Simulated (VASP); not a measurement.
# LiCl: single point with LDA

LiCl:

```xyz
2
Lattice="3.6271 0.0000 0.0000 1.8136 3.1412 0.0000 1.8136 1.0471 2.9615" Properties=species:S:1:pos:R:3 pbc="T T T"
Li    0.0000    0.0000    0.0000
Cl    3.6271    2.0941    1.4808
```

```
Program                : VASP 6.6.1
Task                   : single point
Functional             : LDA
Potentials or basis    : VASP PAW LDA potentials, release 64 (Li_sv, Cl)
Cutoff                 : 750 eV
k mesh                 : 3 × 3 × 3
Occupations            : gaussian, width 0.01 eV
Spin                   : no spin polarisation
Dipole correction      : no
Further INCAR settings : ALGO = Normal; EDIFF = 1e-06; NBANDS = 12
```

- Pressure: -2.5 GPa
- Band gap on the k mesh: 5.97 eV

Levels at points of the mesh, in eV from the valence-band top:
| k point | band 1 | band 2 | band 3 | band 4 | band 5 | band 6 | band 7 | band 8 | band 9 | band 10 |
| --- | --- | --- | --- | --- | --- | --- | --- | --- | --- | --- |
| (0.00, 0.00, 0.00) | -42.52 | -13.32 | 0.00 | 0.00 | 0.00 | 5.97 | 11.71 | 11.71 | 11.71 | 14.07 |

Run time: 6.6 s on 1 thread of Intel Xeon 8259CL (shared host), peak memory 0.14 GiB.

Caveat: the k points lie up to 0.71 Å⁻¹ apart. LDA gaps usually lie below the measured ones, often by a third to a half.
